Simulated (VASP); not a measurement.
# SnO (P1) in VASP: further runs

SnO is run at these levels: LDA; tasks: single point.

Everything below comes from runs of VASP 6.6.1. Logs are shortened: lines on timing, memory, paths and dates and some standing lists are left out, and cuts for length are marked.

## (1) The cell of the first run

The typed cell holds 4 atoms: a = 3.355 Å, b = 5.674 Å, c = 4.222 Å, α = 90.00°, β = 90.00°, γ = 90.00°.

## (2) Single point, LDA

File INCAR:

```
SYSTEM = SnO
PREC     = Accurate       ! precision mode
ENCUT    = 600            ! plane-wave cutoff, eV
EDIFF    = 1E-6           ! SCF threshold, eV
ISMEAR   = 0              ! smearing method
SIGMA    = 0.01           ! smearing width, eV
LREAL    = .False.        ! projectors in reciprocal space
LASPH    = .True.         ! aspherical terms in the spheres
NELM     = 120            ! most SCF steps
ALGO     = Normal         ! electronic algorithm
ISIF     = 2              ! what is computed and relaxed
LWAVE    = .False.        ! write WAVECAR
LCHARG   = .False.        ! write CHGCAR
GGA      = CA             ! functional
NBANDS   = 28             ! bands
GGA_COMPAT= .False.
```

File KPOINTS:

```
Automatic mesh
0
Gamma
  4 2 3
  0 0 0
```

File POSCAR:

```
SnO
1.0
    3.3550000000      0.0000000000      0.0000000000
    0.0000000000      5.6741000000      0.0000000000
    0.0000000000      0.0000000000      4.2219700000
Sn O
2 2
Direct
    0.9971903130      0.2248000000      0.5114100000
    0.5011400000      0.7638400000      0.0192900000
    0.0017100000      0.8917900000      0.7379200000
    0.4943800000      0.1090100000      0.2463000000
```

Potentials or basis: VASP PAW LDA potentials, release 64 (Sn_d, O).

Command:

```
cat potpaw_LDA.64/Sn_d/POTCAR potpaw_LDA.64/O/POTCAR > POTCAR
mpirun -np 1 vasp_std > vasp.out
```

OUTCAR:

```text
SYSTEM = SnO
   PREC = Accurate
   ENCUT = 600
   EDIFF = 1E-6
   ISMEAR = 0
   LREAL = .False.
   LASPH = .True.
   NELM = 120
   ISIF = 2
   GGA = CA

 ion  position               nearest neighbor table
   1  0.997  0.225  0.511-   4 2.11   3 2.12   4 2.13   2 3.73   2 3.74
   2  0.501  0.764  0.019-   3 2.18   4 2.18   3 2.18   1 3.73   1 3.74
   3  0.002  0.892  0.738-   1 2.12   2 2.18   2 2.18
   4  0.494  0.109  0.246-   1 2.11   1 2.13   2 2.18

  LATTYP: Found a simple orthorhombic cell.
 ALAT       =     3.3550000000
 B/A-ratio  =     1.2584113264
 C/A-ratio  =     1.6912369598

  Lattice vectors:

 A1 = (  -3.3550000000,   0.0000000000,   0.0000000000)
 A2 = (   0.0000000000,   0.0000000000,   4.2219700000)
 A3 = (   0.0000000000,   5.6741000000,   0.0000000000)

Analysis of symmetry for initial positions (statically):
=====================================================================
 Subroutine PRICEL returns:
 Original cell was already a primitive cell.

 Routine SETGRP: Setting up the symmetry group for a
 simple orthorhombic supercell.

 Subroutine GETGRP returns: Found  1 space group operations
 (whereof  1 operations were pure point group operations)
 out of a pool of  8 trial point group operations.

The static configuration has the point symmetry C_1 .

Analysis of symmetry for dynamics (positions and initial velocities):
=====================================================================
 Subroutine PRICEL returns:
 Original cell was already a primitive cell.

 Routine SETGRP: Setting up the symmetry group for a
 simple orthorhombic supercell.

 Subroutine GETGRP returns: Found  1 space group operations
 (whereof  1 operations were pure point group operations)
 out of a pool of  8 trial point group operations.

The dynamic configuration has the point symmetry C_1 .

 Subroutine INISYM returns: Found  1 space group operations
 (whereof  1 operations are pure point group operations),
 and found     1 'primitive' translations

----------------------------------------------------------------------------------------

                                     Primitive cell

  volume of cell :      80.3720

  direct lattice vectors                    reciprocal lattice vectors
     3.355000000  0.000000000  0.000000000     0.298062593  0.000000000  0.000000000
     0.000000000  5.674100000  0.000000000     0.000000000  0.176239404  0.000000000
     0.000000000  0.000000000  4.221970000     0.000000000  0.000000000  0.236856254

  length of vectors
     3.355000000  5.674100000  4.221970000     0.298062593  0.176239404  0.236856254

  position of ions in fractional coordinates (direct lattice)
     0.997190313  0.224800000  0.511410000
     0.501140000  0.763840000  0.019290000
     0.001710000  0.891790000  0.737920000
     0.494380000  0.109010000  0.246300000

  ion indices of the primitive-cell ions
   primitive index   ion index
                 1           1
                 2           2
                 3           3
                 4           4

----------------------------------------------------------------------------------------

 KPOINTS: Automatic mesh

Automatic generation of k-mesh.
 Grid dimensions read from file:
 generate k-points for:    4    2    3

 Generating k-lattice:

  Cartesian coordinates                     Fractional coordinates (reciprocal lattice)
     0.074515648  0.000000000  0.000000000     0.250000000  0.000000000  0.000000000
     0.000000000  0.088119702  0.000000000     0.000000000  0.500000000  0.000000000
     0.000000000  0.000000000  0.078952085     0.000000000  0.000000000  0.333333333

  Length of vectors
     0.074515648  0.088119702  0.078952085

  Shift w.r.t. Gamma in fractional coordinates (k-lattice)
     0.000000000  0.000000000  0.000000000

 Subroutine IBZKPT returns following result:
 ===========================================

 Found     14 irreducible k-points:

 Following reciprocal coordinates:
            Coordinates               Weight
  0.000000  0.000000  0.000000      1.000000
  0.250000  0.000000  0.000000      2.000000
  0.500000  0.000000  0.000000      1.000000
  0.000000  0.500000  0.000000      1.000000
  0.250000  0.500000  0.000000      2.000000
  0.500000  0.500000  0.000000      1.000000
  0.000000  0.000000  0.333333      2.000000
  0.250000  0.000000  0.333333      2.000000
  0.250000  0.000000 -0.333333      2.000000
  0.500000  0.000000  0.333333      2.000000
  0.000000  0.500000  0.333333      2.000000
  0.250000  0.500000  0.333333      2.000000
  0.250000  0.500000 -0.333333      2.000000
  0.500000  0.500000  0.333333      2.000000
   k-points           NKPTS =     14   k-points in BZ     NKDIM =     14   number of bands    NBANDS=     28
   number of dos      NEDOS =    301   number of ions     NIONS =      4
   total plane-waves  NPLWV =  48384
   dimension x,y,z NGX =    28 NGY =   48 NGZ =   36
   dimension x,y,z NGXF=    56 NGYF=   96 NGZF=   72
   ions per type =               2   2
   NGX,Y,Z   is equivalent  to a cutoff of  13.87, 14.06, 14.18 a.u.
   NGXF,Y,Z  is equivalent  to a cutoff of  27.75, 28.13, 28.35 a.u.
 SYSTEM =  SnO
   PREC   = accura    normal or accurate (medium, high low for compatibility)
   ISTART =      0    job   : 0-new  1-cont  2-samecut
   ICHARG =      2    charge: 1-file 2-atom 10-const
   ISPIN  =      1    spin polarized calculation?
   LNONCOLLINEAR =      F non collinear calculations
   LSORBIT =      F    spin-orbit coupling
   LASPH  =      T    aspherical Exc in radial PAW
   ENCUT  =  600.0 eV  44.10 Ry    6.64 a.u.   6.70 11.33  8.43*2*pi/ulx,y,z
   NELM   =    120;   NELMIN=  2; NELMDL= -5     # of ELM steps
   EDIFF  = 0.1E-05   stopping-criterion for ELM
   LREAL  =      F    real-space projection
   EDIFFG = 0.1E-04   stopping-criterion for IOM
   NSW    =      0    number of steps for IOM
   IBRION =     -1    ionic relax: 0-MD 1-quasi-New 2-CG
   NFREE  =      0    steps in history (QN), initial steepest desc. (CG)
   ISIF   =      2    stress and relaxation
   ISYM   =      2    0-nonsym 1-usesym 2-fastsym
   POTIM  = 0.5000    time-step for ionic-motion
   TEBEG  =    0.0;   TEEND  =   0.0 temperature during run
   PSTRESS=    0.0 pullay stress
   NELECT =      40.0000    total number of electrons
   NUPDOWN=      -1.0000    fix difference up-down
   EMIN   =  10.00;   EMAX   =-10.00  energy-range for DOS
   EFERMI =   0.00;   METHOD = LEGACY
   ISMEAR =     0;   SIGMA  =   0.01  broadening in eV -4-tet -1-fermi 0-gaus
   EFERMI_NEDOS =   21; number of points for ismear=-14 and -15
   IALGO  =     38    algorithm
   IMIX   =      4    mixing-type and parameters
     AMIX     =   0.40;   BMIX     =  1.00
     AMIX_MAG =   1.60;   BMIX_MAG =  1.00
  volume/ion in A,a.u.               =      20.09       135.59
  Fermi-wavevector in a.u.,A,eV,Ry     =   1.297358  2.451652 22.900491  1.683139
  Thomas-Fermi vector in A             =   2.428756
   LORBIT       =      0    0 simple, 1 ext, 2 COOP (PROOUT), +10 PAW based schemes
   GGA     = CA    functional components
   LHFCALC =     F    Hartree Fock is set to
   AEXX    =    0.0000 exact exchange contribution
   IVDW    =     0    specifies the selected vdW correction
   LEPSILON=     F    determine dielectric tensor
   LRPA    =     F    only Hartree local field effects (RPA)
 non-spin polarized calculation
 Gauss-broadening in eV      SIGMA  =   0.01
  energy-cutoff  :      600.00
  volume of cell :       80.37
 maximum number of plane-waves:      2719
 NGX is ok and might be reduce to    28

 number of electron      40.0000002 magnetization

 Free energy of the ion-electron system (eV)
  ---------------------------------------------------
  ext. energy  EPLUGINS =         0.00000000
  ---------------------------------------------------
  free energy    TOTEN  =       -25.18702200 eV

  energy without entropy =      -25.18702200  energy(sigma->0) =      -25.18702200

 E-fermi :   4.6257     XC(G=0):  -9.9589

 val. band max:        4.5556903890   @ k =   0.0000   0.0000   0.0000
 cond. band min:       6.1688030124   @ k =   0.0000   0.5000   0.3333
 fundamental gap:      1.6131126234
 Fermi energy:         4.6257113414

 k-point     1 :       0.0000    0.0000    0.0000
  band No.  band energies     occupation
      1     -16.5779      2.00000
      2     -16.2747      2.00000
      3     -16.1966      2.00000
      4     -16.1690      2.00000
      5     -16.1204      2.00000
      6     -16.1101      2.00000
[... 20 lines left out ...]
     27      13.1463      0.00000
     28      13.6968      0.00000

 k-point     2 :       0.2500    0.0000    0.0000
  band No.  band energies     occupation
      1     -16.5613      2.00000
      2     -16.3425      2.00000
      3     -16.2044      2.00000
      4     -16.1526      2.00000
      5     -16.1430      2.00000
      6     -16.1082      2.00000
[... 20 lines left out ...]
     27      12.7725      0.00000
     28      14.0045      0.00000

 k-point     3 :       0.5000    0.0000    0.0000
  band No.  band energies     occupation
      1     -16.5353      2.00000
      2     -16.5268      2.00000
      3     -16.1843      2.00000
      4     -16.1601      2.00000
      5     -16.1473      2.00000
      6     -16.0705      2.00000
[... 20 lines left out ...]
     27      13.7395      0.00000
     28      13.7962      0.00000

 k-point     4 :       0.0000    0.5000    0.0000
  band No.  band energies     occupation
      1     -16.5703      2.00000
      2     -16.2768      2.00000
      3     -16.1960      2.00000
      4     -16.1683      2.00000
      5     -16.1173      2.00000
      6     -16.1083      2.00000
[... 268 lines left out ...]
     27      14.6216      0.00000
     28      14.7992      0.00000

 k-point    13 :       0.2500    0.5000   -0.3333
  band No.  band energies     occupation
      1     -16.5226      2.00000
      2     -16.4149      2.00000
      3     -16.2023      2.00000
      4     -16.1664      2.00000
      5     -16.1474      2.00000
      6     -16.1036      2.00000
[... 20 lines left out ...]
     27      14.6451      0.00000
     28      14.7817      0.00000

 k-point    14 :       0.5000    0.5000    0.3333
  band No.  band energies     occupation
      1     -16.5521      2.00000
      2     -16.5418      2.00000
      3     -16.1908      2.00000
      4     -16.1598      2.00000
      5     -16.1431      2.00000
      6     -16.0680      2.00000
[... 20 lines left out ...]
     27      14.3988      0.00000
     28      14.4834      0.00000

------------------------ aborting loop because EDIFF is reached ----------------------------------------

  FORCE on cell =-STRESS in cart. coord.  units (eV):
  Direction    XX          YY          ZZ          XY          YZ          ZX
  --------------------------------------------------------------------------------------
  -------------------------------------------------------------------------------------
  Total       -2.6961513     -2.2650177     -2.0546715      0.0640101      0.1792260     -0.0505901
  in kB      -53.7464995    -45.1520563    -40.9589045      1.2760109      3.5727860     -1.0084896
  external PRESSURE =     -46.6191534 kB  Pullay stress =       0.0000000 kB

 VOLUME and BASIS-vectors are now :
 -----------------------------------------------------------------------------
  energy-cutoff  :      600.00
  volume of cell :       80.37
      direct lattice vectors                 reciprocal lattice vectors
     3.355000000  0.000000000  0.000000000     0.298062593  0.000000000  0.000000000
     0.000000000  5.674100000  0.000000000     0.000000000  0.176239404  0.000000000
     0.000000000  0.000000000  4.221970000     0.000000000  0.000000000  0.236856254

 POSITION                                       TOTAL-FORCE (eV/Angst)
 -----------------------------------------------------------------------------------
      3.34557      1.27554      2.15916        -0.042291     -0.056112      0.143332
      1.68132      4.33410      0.08144        -0.015843      0.800506     -0.345390
      0.00574      5.06011      3.11548        -0.053847     -0.143266      0.436794
      1.65864      0.61853      1.03987         0.111981     -0.601128     -0.234736
 -----------------------------------------------------------------------------------
    total drift:                                0.000192      0.000293      0.000154

  FREE ENERGIE OF THE ION-ELECTRON SYSTEM (eV)
  ---------------------------------------------------
  free  energy   TOTEN  =       -25.1870219988 eV

  energy  without entropy=      -25.1870219988  energy(sigma->0) =      -25.18702200
```

Run time: 35 s. Hardware: 1 thread of Intel Xeon (Emerald Rapids), shared host; peak memory 0.19 GiB.

What came out:

```yaml
Free_energy: -25.1870 eV
Pressure: -4.7 GPa
Largest_force: 0.872 eV/Å
Band_gap_on_the_k_mesh: 1.61 eV (least direct gap 2.39 eV)
```

Forces in eV/Å, atoms in the order of the input:
```
Sn  -0.042 -0.056  0.143
Sn  -0.016  0.801 -0.345
O   -0.054 -0.143  0.437
O    0.112 -0.601 -0.235
```

Stress tensor (GPa, compression positive):
```
-5.37  0.13 -0.10
 0.13 -4.52  0.36
-0.10  0.36 -4.10
```

Levels at points of the mesh, in eV from the valence-band top:
| k point | band 16 | band 17 | band 18 | band 19 | band 20 | band 21 | band 22 | band 23 | band 24 | band 25 |
| --- | --- | --- | --- | --- | --- | --- | --- | --- | --- | --- |
| (0.00, 0.00, 0.00) | -3.93 | -3.54 | -2.71 | -2.09 | 0.00 | 2.54 | 3.08 | 5.64 | 5.93 | 7.74 |
| (0.50, 0.00, 0.00) | -4.52 | -2.66 | -2.60 | -1.36 | -1.14 | 2.32 | 2.79 | 5.29 | 5.60 | 6.26 |
| (0.00, 0.50, 0.00) | -4.07 | -3.90 | -2.73 | -1.65 | -1.36 | 3.21 | 3.85 | 4.75 | 4.91 | 6.81 |
| (0.50, 0.50, 0.00) | -4.38 | -2.72 | -2.68 | -1.03 | -0.80 | 1.72 | 1.99 | 6.05 | 6.36 | 6.94 |

Caveat: the k points lie up to 0.55 Å⁻¹ apart; spin-orbit coupling is left out, which moves the levels of the heavy elements. A k mesh can miss the band edges.

(Continued in part 2 of 2.)
